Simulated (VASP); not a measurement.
Cs2B: single point with PBE

Cs2B:

```
CELL_PARAMETERS angstrom
4.19637 0.00000 0.00000
-2.09819 3.63417 0.00000
0.00000 0.00000 6.83106
ATOMIC_POSITIONS crystal
Cs 0.33330 0.66670 0.23000
Cs 0.66670 0.33330 0.77000
B 0.00000 0.00000 0.00000
```

| Item | Value |
| --- | --- |
| Program | VASP 6.6.1 |
| Task | single point |
| Functional | PBE |
| Potentials or basis | VASP PAW PBE potentials, release 64 (Cs_sv, B) |
| Cutoff | 420 eV |
| k mesh | 6 × 6 × 4 |
| Occupations | gaussian, width 0.0239 eV |
| Spin | no spin polarisation |
| Dipole correction | no |
| k mesh for the DOS | 9 × 9 × 6 |
| Occupations for the DOS | tetrahedron |
| Further INCAR settings | ALGO = Normal; EDIFF = 1e-06; NBANDS = 18 |

```
Valence electrons inside the program's atomic spheres : Cs 6.60; B 1.58
```

Levels at points of the mesh, in eV from the Fermi level:
```csv
k point,band 6,band 7,band 8,band 9,band 10,band 11,band 12,band 13,band 14,band 15
"(0.00, 0.00, 0.00)",-9.01,-9.01,-8.99,-4.92,-1.26,-0.10,-0.10,0.89,3.61,3.90
"(0.00, 0.00, 0.50)",-9.12,-9.06,-9.06,-4.56,-1.44,-0.18,-0.18,1.58,2.35,3.41
```

Run time: 2.1 min on 1 thread of Intel(R) Xeon(R) Processor (Emerald Rapids), on a shared host, peak memory 0.29 GiB.

Caveat: spin-orbit coupling is left out, which moves the levels of the heavy elements.
